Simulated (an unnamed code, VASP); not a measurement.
Cu: VASP beside the unnamed code

The input POSCAR:

```
Cu
1.0
   -1.4427933200      1.3706536540      1.3760814500
    1.4427933200     -1.3706536540      1.3760814500
    1.4427933200      1.3706536540     -1.3760814500
Cu
1
Direct
    0.0000000000      0.0000000000      0.0000000000
```

INCAR.step1

```
ALGO     = Normal         # electronic algorithm
EDIFF    = 1E-4           # SCF threshold, eV
ENCUT    = 520            # plane-wave cutoff, eV
GGA      = PE             # functional
ISMEAR   = 0              # smearing method
LASPH    = True           # aspherical terms in the spheres
LCHARG   = False          # write CHGCAR
LREAL    = False          # projectors in reciprocal space
LWAVE    = True           # write WAVECAR
NBANDS   = 12             # bands
NELM     = 100            # most SCF steps
PREC     = Accurate       # precision mode
SIGMA    = 0.15           # smearing width, eV
```

File INCAR.step2:

```
ALGO     = Normal         # electronic algorithm
EDIFF    = 1E-6           # SCF threshold, eV
ENCUT    = 520            # plane-wave cutoff, eV
ISIF     = 2              # what is computed and relaxed
ISMEAR   = 0              # smearing method
ISTART   = 1            
LASPH    = True           # aspherical terms in the spheres
LCHARG   = False          # write CHGCAR
LMIXTAU  = True         
LREAL    = False          # projectors in reciprocal space
LWAVE    = False          # write WAVECAR
METAGGA  = R2SCAN         # meta-GGA
NBANDS   = 12             # bands
NELM     = 100            # most SCF steps
PREC     = Accurate       # precision mode
SIGMA    = 0.15           # smearing width, eV
```

The input KPOINTS:

```
k-points
0
Gamma
  24 24 24
```

Input for the unnamed code:

```yaml
crystal:
  lattice:
    - [-1.44279332, 1.370653654, 1.37608145]
    - [1.44279332, -1.370653654, 1.37608145]
    - [1.44279332, 1.370653654, -1.37608145]
  atoms:
    - { symbol: Cu, position: [0.0, 0.0, 0.0] }
basis:
  ecutwfc: 500
kpoints:
  mp_grid: { grid: [24, 24, 24] }
hamiltonian:
  xc: r2scan
scf:
  occupations: { method: gaussian, width: 0.15 }
output:
  forces: true
  stress: true
  eigenvalues: true
```

Change from the starting cell: strain -0.0500 x Voigt [0, 1, 0, 0, 0, 0], atoms carried along.

Alike in both runs: task single point; functional r2SCAN; k mesh 24 × 24 × 24; occupations gaussian, width 0.15 eV; no spin polarisation.

|  | VASP | unnamed code |
| --- | --- | --- |
| version | VASP 6.6.1 | unnamed code |
| potentials or method | VASP PAW PBE potentials, release 64 (Cu) | scalar-relativistic, plane waves, PAW |
| plane-wave cutoff (eV) | 520 | 500 |
| valence electrons in the cell | 11 | 19 |

```csv
,VASP,unnamed code,unnamed code less VASP
gap on the k mesh at the Fermi level (eV),none,none,-
pressure (GPa),10.4,9.7,-0.71
"traceless stress, the component that is largest in VASP (GPa)",0.53,0.49,-0.034
```

VASP's potentials were made for PBE, not for r2SCAN. A gap of «none» marks a metal or a gap that the smearing closes. VASP's potentials hold 11 valence electrons a cell and the unnamed code's 19, so a difference there can come from the potentials and not from the codes.

Cost of the runs:

- unnamed code: 23 s of wall time on 1 thread of an Intel Xeon Platinum 8488C (Sapphire Rapids), started by `dft run input.yaml --threads 1 --pin off --max-ram 2560MiB --backend cpu --events-out ev --progress --plain --runs-dir out`.

Each run was timed once on a host shared with other jobs, which can slow it. A time includes anything else that the run computed. The unnamed code was a development build. These times show the scale of the cost.
